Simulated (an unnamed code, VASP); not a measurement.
**GaS3 in VASP and in the unnamed code**

File INCAR:

```
SYSTEM = GaS3
PREC     = Accurate       ! precision mode
ENCUT    = 600            ! plane-wave cutoff, eV
EDIFF    = 1E-6           ! SCF threshold, eV
ISMEAR   = 0              ! smearing method
SIGMA    = 0.1            ! smearing width, eV
LREAL    = .False.        ! projectors in reciprocal space
LASPH    = .True.         ! aspherical terms in the spheres
NELM     = 100            ! most SCF steps
ALGO     = Normal         ! electronic algorithm
ISIF     = 3              ! what is computed and relaxed
LWAVE    = .False.        ! write WAVECAR
LCHARG   = .False.        ! write CHGCAR
GGA      = PE             ! functional
IBRION   = 2              ! ionic algorithm
NSW      = 90             ! ionic steps
EDIFFG   = -0.04          ! ionic threshold
```

The input KPOINTS:

```
regular mesh
0
Gamma
  4 4 4
  0 0 0
```

File POSCAR:

```
GaS3
1.0
    0.0000000000      3.4928055800      3.4928055800
    3.4928055800      0.0000000000      3.4928055800
    3.4928055800      3.4928055800      0.0000000000
Ga S
1 3
Direct
    0.0000000000      0.0000000000      0.0000000000
    0.5000000000      0.5000000000      0.5000000000
    0.7500000000      0.7500000000      0.7500000000
    0.2500000000      0.2500000000      0.2500000000
```

Input for the unnamed code:

```yaml
crystal:
  lattice:
    - [0.0, 3.49280558, 3.49280558]
    - [3.49280558, 0.0, 3.49280558]
    - [3.49280558, 3.49280558, 0.0]
  atoms:
    - { symbol: Ga, position: [0.0, 0.0, 0.0] }
    - { symbol: S, position: [0.5, 0.5, 0.5] }
    - { symbol: S, position: [0.75, 0.75, 0.75] }
    - { symbol: S, position: [0.25, 0.25, 0.25] }
basis:
  ecutwfc: 420
kpoints:
  mp_grid: { grid: [4, 4, 4] }
hamiltonian:
  xc: pbe
scf:
  occupations: { method: gaussian, width: 0.1 }
  lower_state_search: "off"
output:
  forces: true
  stress: true
  eigenvalues: true
relax:
  adjacent_minimum: "off"
  f_tol: 0.04
  max_steps: 70
  cell: { stress_tol: 0.4 }
```

Alike in both runs: task relaxation of cell and atoms; functional PBE; k mesh 4 × 4 × 4; occupations gaussian, width 0.1 eV; no spin polarisation.

|  | VASP | unnamed code |
| --- | --- | --- |
| version | VASP 6.6.1 | unnamed code |
| potentials or method | VASP PAW PBE potentials, release 64 (Ga_d, S), cutoff 600 eV | scalar-relativistic, plane waves, PAW |
| valence electrons in the cell | 31 | 31 |

|  | VASP | unnamed code | unnamed code less VASP |
| --- | --- | --- | --- |
| gap on the k mesh at the Fermi level, each at its own relaxed structure (eV) | none | none | - |
| relaxed volume (Å³/atom) | 16.55 | 16.58 | +0.026 |
| relaxed cell length with the largest relative difference (Å) | 4.541 | 4.543 | +0.0023 |

A gap of «none» marks a metal or a gap that the smearing closes.

The k mesh is coarse, so the values compare programs but aren't converged. Noted on VASP's run: the volume moved by over 15 %.

Run times:

- unnamed code: 3.6 s of wall time on 1 thread of an Intel Xeon 6975P-C (Granite Rapids), started by `dft run input.yaml --threads 1 --pin off --max-ram 2560MiB --backend cpu --events-out ev --progress --plain --runs-dir out`.

Each time is that of a single run on a host shared with other jobs, which can slow it. The unnamed code's time covers its whole relaxation, of 6 steps. The unnamed code was a development build. These times show the scale of the cost.
